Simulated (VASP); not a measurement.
# SbS (Fm-3m) in VASP: a series of runs

Runs on SbS. Level: PBE. Tasks: single point, relaxation of cell and atoms.

Everything below comes from runs of VASP 6.6.1. Logs are shortened: lines on timing, memory, paths and dates and some standing lists are left out, and cuts for length are marked.

## (1) The cell of the first run

It takes space group Fm-3m (No. 225, cubic). Conventional cell: a = 5.790 Å, b = 5.790 Å, c = 5.790 Å, α = 90.00°, β = 90.00°, γ = 90.00°. Within 3.8 Å of Sb (site symmetry m-3m) lie 6 S at 2.89 Å. Within 3.8 Å of S (site symmetry m-3m) lie 6 Sb at 2.89 Å.

## (2) Single point, PBE

The input, INCAR:

```
PREC = Accurate
ENCUT = 520
EDIFF = 1E-6
ISMEAR = 0
SIGMA = 0.1
LREAL = F
LASPH = T
NELM = 80
ALGO = Normal
ISIF = 2
LWAVE = F
LCHARG = T
GGA = PE
LELF = T
LVHAR = T
NBANDS = 12
```

The input, KPOINTS:

```
regular mesh
0
Gamma
  8 8 8
```

The input, POSCAR:

```
SbS
1.0
    0.0000000000      2.8949654036      2.8949654036
    2.8949654036      0.0000000000      2.8949654036
    2.8949654036      2.8949654036      0.0000000000
Sb S
1 1
Direct
    0.5000000000      0.5000000000      0.5000000000
    0.0000000000      0.0000000000      0.0000000000
```

Potentials or basis: VASP PAW PBE potentials, release 64 (Sb, S).

On the command line:

```sh
> cat potpaw_PBE.64/Sb/POTCAR potpaw_PBE.64/S/POTCAR > POTCAR
> mpirun -np 1 vasp_std > vasp.out
```

OUTCAR:

```text
PREC = Accurate
   ENCUT = 520
   EDIFF = 1E-6
   ISMEAR = 0
   LREAL = F
   LASPH = T
   NELM = 80
   ISIF = 2
   GGA = PE

 ion  position               nearest neighbor table
   1  0.500  0.500  0.500-   2 2.89   2 2.89   2 2.89   2 2.89   2 2.89   2 2.89
   2  0.000  0.000  0.000-   1 2.89   1 2.89   1 2.89   1 2.89   1 2.89   1 2.89

  LATTYP: Found a face centered cubic cell.
 ALAT       =     5.7899308072

  Lattice vectors:

 A1 = (   0.0000000000,   2.8949654036,   2.8949654036)
 A2 = (   2.8949654036,   0.0000000000,   2.8949654036)
 A3 = (   2.8949654036,   2.8949654036,   0.0000000000)

Analysis of symmetry for initial positions (statically):
=====================================================================
 Subroutine PRICEL returns:
 Original cell was already a primitive cell.

 Routine SETGRP: Setting up the symmetry group for a
 face centered cubic supercell.

 Subroutine GETGRP returns: Found 48 space group operations
 (whereof 48 operations were pure point group operations)
 out of a pool of 48 trial point group operations.

The static configuration has the point symmetry O_h .

Analysis of symmetry for dynamics (positions and initial velocities):
=====================================================================
 Subroutine PRICEL returns:
 Original cell was already a primitive cell.

 Routine SETGRP: Setting up the symmetry group for a
 face centered cubic supercell.

 Subroutine GETGRP returns: Found 48 space group operations
 (whereof 48 operations were pure point group operations)
 out of a pool of 48 trial point group operations.

The dynamic configuration has the point symmetry O_h .

 Subroutine INISYM returns: Found 48 space group operations
 (whereof 48 operations are pure point group operations),
 and found     1 'primitive' translations

----------------------------------------------------------------------------------------

                                     Primitive cell

  volume of cell :      48.5244

  direct lattice vectors                    reciprocal lattice vectors
     0.000000000  2.894965404  2.894965404    -0.172713636  0.172713636  0.172713636
     2.894965404  0.000000000  2.894965404     0.172713636 -0.172713636  0.172713636
     2.894965404  2.894965404  0.000000000     0.172713636  0.172713636 -0.172713636

  length of vectors
     4.094099336  4.094099336  4.094099336     0.299148792  0.299148792  0.299148792

  position of ions in fractional coordinates (direct lattice)
     0.500000000  0.500000000  0.500000000
     0.000000000  0.000000000  0.000000000

  ion indices of the primitive-cell ions
   primitive index   ion index
                 1           1
                 2           2

----------------------------------------------------------------------------------------

 KPOINTS: regular mesh

Automatic generation of k-mesh.
 Grid dimensions read from file:
 generate k-points for:    8    8    8

 Generating k-lattice:

  Cartesian coordinates                     Fractional coordinates (reciprocal lattice)
    -0.021589204  0.021589204  0.021589204     0.125000000  0.000000000  0.000000000
     0.021589204 -0.021589204  0.021589204     0.000000000  0.125000000  0.000000000
     0.021589204  0.021589204 -0.021589204     0.000000000  0.000000000  0.125000000

  Length of vectors
     0.037393599  0.037393599  0.037393599

  Shift w.r.t. Gamma in fractional coordinates (k-lattice)
     0.000000000  0.000000000  0.000000000

 Subroutine IBZKPT returns following result:
 ===========================================

 Found     29 irreducible k-points:

 Following reciprocal coordinates:
            Coordinates               Weight
  0.000000  0.000000  0.000000      1.000000
  0.125000  0.000000  0.000000      8.000000
  0.250000  0.000000  0.000000      8.000000
  0.375000  0.000000  0.000000      8.000000
  0.500000  0.000000  0.000000      4.000000
  0.125000  0.125000  0.000000      6.000000
[... 16 lines left out ...]
  0.500000  0.250000  0.125000     48.000000
 -0.375000  0.250000  0.125000     24.000000
 [... further k-points ...]
   k-points           NKPTS =     29   k-points in BZ     NKDIM =     29   number of bands    NBANDS=     12
   number of dos      NEDOS =    301   number of ions     NIONS =      2
   total plane-waves  NPLWV =  27000
   dimension x,y,z NGX =    30 NGY =   30 NGZ =   30
   dimension x,y,z NGXF=    60 NGYF=   60 NGZF=   60
   ions per type =               1   1
   NGX,Y,Z   is equivalent  to a cutoff of  12.18, 12.18, 12.18 a.u.
   NGXF,Y,Z  is equivalent  to a cutoff of  24.36, 24.36, 24.36 a.u.
 SYSTEM =  unknown system
   PREC   = accura    normal or accurate (medium, high low for compatibility)
   ISTART =      0    job   : 0-new  1-cont  2-samecut
   ICHARG =      2    charge: 1-file 2-atom 10-const
   ISPIN  =      1    spin polarized calculation?
   LNONCOLLINEAR =      F non collinear calculations
   LSORBIT =      F    spin-orbit coupling
   LASPH  =      T    aspherical Exc in radial PAW
   ENCUT  =  520.0 eV  38.22 Ry    6.18 a.u.   7.61  7.61  7.61*2*pi/ulx,y,z
   NELM   =     80;   NELMIN=  2; NELMDL= -5     # of ELM steps
   EDIFF  = 0.1E-05   stopping-criterion for ELM
   LREAL  =      F    real-space projection
[... 7 lines left out ...]
   TEBEG  =    0.0;   TEEND  =   0.0 temperature during run
   PSTRESS=    0.0 pullay stress
   NELECT =      11.0000    total number of electrons
   NUPDOWN=      -1.0000    fix difference up-down
   EMIN   =  10.00;   EMAX   =-10.00  energy-range for DOS
   EFERMI =   0.00;   METHOD = LEGACY
   ISMEAR =     0;   SIGMA  =   0.10  broadening in eV -4-tet -1-fermi 0-gaus
   EFERMI_NEDOS =   21; number of points for ismear=-14 and -15
   IALGO  =     38    algorithm
   IMIX   =      4    mixing-type and parameters
     AMIX     =   0.40;   BMIX     =  1.00
     AMIX_MAG =   1.60;   BMIX_MAG =  1.00
  volume/ion in A,a.u.               =      24.26       163.73
  Fermi-wavevector in a.u.,A,eV,Ry     =   0.998203  1.886331 13.556980  0.996410
  Thomas-Fermi vector in A             =   2.130411
   LORBIT       =      0    0 simple, 1 ext, 2 COOP (PROOUT), +10 PAW based schemes
   GGA     = PE    functional components
   LHFCALC =     F    Hartree Fock is set to
   AEXX    =    0.0000 exact exchange contribution
   IVDW    =     0    specifies the selected vdW correction
   LEPSILON=     F    determine dielectric tensor
   LRPA    =     F    only Hartree local field effects (RPA)
 non-spin polarized calculation
 Gauss-broadening in eV      SIGMA  =   0.10
  energy-cutoff  :      520.00
  volume of cell :       48.52
 maximum number of plane-waves:      1323
   NGX = 15   NGY = 15   NGZ = 15

 number of electron      10.9999998 magnetization

 Free energy of the ion-electron system (eV)
  ---------------------------------------------------
  ext. energy  EPLUGINS =         0.00000000
  ---------------------------------------------------
  free energy    TOTEN  =        -8.09122333 eV

  energy without entropy =       -8.07863887  energy(sigma->0) =       -8.08493110

 E-fermi :   7.0365     XC(G=0):  -9.8232

 val. band max:        7.0277367402   @ k =   0.5000   0.2500   0.1250
 cond. band min:       7.0716477979   @ k =   0.3750   0.0000   0.0000
 fundamental gap:      0.0439110577
 Fermi energy:         7.0365286896

 k-point     1 :       0.0000    0.0000    0.0000
  band No.  band energies     occupation
      1      -7.8389      2.00000
      2      -0.0086      2.00000
      3       3.7150      2.00000
      4       3.7150      2.00000
      5       3.7150      2.00000
      6       9.8224      0.00000
      7       9.8224      0.00000
      8       9.8224      0.00000
      9      12.1632      0.00000
     10      12.1632      0.00000
     11      12.1632      0.00000
     12      14.0843      0.00000

 k-point     2 :       0.1250    0.0000    0.0000
  band No.  band energies     occupation
      1      -7.6954      2.00000
      2      -0.5277      2.00000
      3       3.7411      2.00000
      4       3.7411      2.00000
      5       4.0592      2.00000
      6       9.0651      0.00000
      7       9.1334      0.00000
      8       9.1334      0.00000
      9      12.1910      0.00000
     10      12.5256      0.00000
     11      12.5256      0.00000
     12      15.0449      0.00000

 k-point     3 :       0.2500    0.0000    0.0000
  band No.  band energies     occupation
      1      -7.2923      2.00000
      2      -1.6272      2.00000
      3       3.8293      2.00000
      4       3.8293      2.00000
      5       4.6886      2.00000
      6       7.8033      0.00000
      7       7.9792      0.00000
      8       7.9792      0.00000
      9      12.5423      0.00000
     10      13.4929      0.00000
     11      13.4929      0.00000
     12      17.0856      0.00000
[... 286 lines left out ...]
 k-point    23 :       0.5000    0.2500    0.1250
  band No.  band energies     occupation
      1      -6.5244      2.00000
      2      -2.5159      2.00000
      3       2.1684      2.00000
      4       2.9694      2.00000
      5       4.6478      2.00000
      6       7.0277      1.09895
      7       8.3735      0.00000
      8       9.6605      0.00000
      9      12.3537      0.00000
     10      15.5373      0.00000
     11      16.0361      0.00000
     12      17.1322      0.00000

 k-point    24 :      -0.3750    0.2500    0.1250
  band No.  band energies     occupation
      1      -6.2856      2.00000
      2      -2.8404      2.00000
      3       2.1505      2.00000
      4       2.5735      2.00000
      5       4.9021      2.00000
      6       6.6308      2.00000
      7       8.7307      0.00000
      8       9.4756      0.00000
      9      13.5176      0.00000
     10      14.0713      0.00000
     11      17.1657      0.00000
     12      17.2580      0.00000

 [... further k-points ...]
[... 5 lines left out ...]
  --------------------------------------------------------------------------------------
  -------------------------------------------------------------------------------------
  Total       -0.0333411     -0.0333411     -0.0333411      0.0000000     -0.0000000     -0.0000000
  in kB       -1.1008560     -1.1008560     -1.1008560      0.0000000     -0.0000000     -0.0000000
  external PRESSURE =      -1.1008560 kB  Pullay stress =       0.0000000 kB

 VOLUME and BASIS-vectors are now :
 -----------------------------------------------------------------------------
  energy-cutoff  :      520.00
  volume of cell :       48.52
      direct lattice vectors                 reciprocal lattice vectors
     0.000000000  2.894965404  2.894965404    -0.172713636  0.172713636  0.172713636
     2.894965404  0.000000000  2.894965404     0.172713636 -0.172713636  0.172713636
     2.894965404  2.894965404  0.000000000     0.172713636  0.172713636 -0.172713636

 POSITION                                       TOTAL-FORCE (eV/Angst)
 -----------------------------------------------------------------------------------
      2.89497      2.89497      2.89497        -0.000000      0.000000      0.000000
      0.00000      0.00000      0.00000         0.000000     -0.000000     -0.000000
 -----------------------------------------------------------------------------------
    total drift:                               -0.000000      0.000000      0.000000

  FREE ENERGIE OF THE ION-ELECTRON SYSTEM (eV)
  ---------------------------------------------------
  free  energy   TOTEN  =        -8.0912233323 eV

  energy  without entropy=       -8.0786388707  energy(sigma->0) =       -8.08493110
```

Wall time 28 s (1 thread of Intel Xeon 8259CL, shared host); peak memory 0.17 GiB.

Results:

```yaml
Free_energy: -8.0912 eV
Pressure: -0.1 GPa
```

Levels at points of the mesh, in eV from the Fermi level:
```
           k point  band 1  band 2  band 3  band 4  band 5  band 6  band 7  band 8  band 9  band 10
(0.00, 0.00, 0.00)  -14.88   -7.05   -3.32   -3.32   -3.32    2.79    2.79    2.79    5.13     5.13
(0.50, 0.00, 0.00)  -13.48  -10.26   -2.99   -2.99   -1.27   -0.98   -0.32   -0.32    7.47     9.46
(0.50, 0.50, 0.00)  -13.26   -8.51   -6.71   -4.81   -4.81    2.30    3.73    3.73    4.30     8.99
```

Caveat: spin-orbit coupling is left out, which moves the levels of the heavy elements.

(Part 1 of 2 ends here.)
